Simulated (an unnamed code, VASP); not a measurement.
**TaMo2C3: VASP beside the unnamed code**

```xyz
6
Lattice="2.5008 1.4439 4.6135 -2.5008 1.4439 4.6135 0.0000 -2.8877 4.6135" Properties=species:S:1:pos:R:3 pbc="T T T"
Ta    0.0000    0.0000   12.2565
Mo    0.0000    0.0000    7.8338
Mo    0.0000    0.0000    5.4370
C    -0.8379    0.4838    9.0251
C     0.0000   -0.9676    9.0251
C     0.8379    0.4838    9.0251
```

Alike in both runs: task single point; functional PBE; k mesh 6 × 6 × 6; occupations gaussian, width 0.1 eV; no spin polarisation.

|  | VASP | unnamed code |
| --- | --- | --- |
| version | VASP 6.6.1 | unnamed code |
| potentials or method | VASP PAW PBE potentials, release 64 (Ta_pv, Mo_sv, C) | scalar-relativistic, plane waves, PAW |
| plane-wave cutoff (eV) | 520 | 420 |
| valence electrons in the cell | 51 | 53 |

|  | VASP | unnamed code | unnamed code less VASP |
| --- | --- | --- | --- |
| gap on the k mesh at the Fermi level (eV) | none | none | - |
| rms of the force components (eV/Å) | 15.198 | 14.584 | -0.6139 |

Atom by atom the forces differ by 0.620 eV/Å (rms over components). A gap of «none» marks a metal or a gap that the smearing closes. VASP's potentials hold 51 valence electrons a cell and the unnamed code's 53, so a difference there can come from the potentials and not from the codes.

Neither program's run includes spin-orbit coupling.

Time and hardware:

|  | VASP | unnamed code |
| --- | --- | --- |
| wall time | not given | 10 s |
| run on | 1 core | 1 thread |
| processor | AMD EPYC 9R45 (Zen 5) | Intel Xeon Platinum 8259CL (Skylake/Cascade Lake) |
| launch command | `mpirun -np 1 vasp_std > vasp.out` | `dft run input.yaml --threads 1 --pin off --max-ram 2560MiB --backend cpu --events-out ev --progress --plain --runs-dir out` |

Each time is that of a single run on a shared host, so it is rough. A time includes anything else that the run computed. The unnamed code was a development build. These times show the scale of the cost.
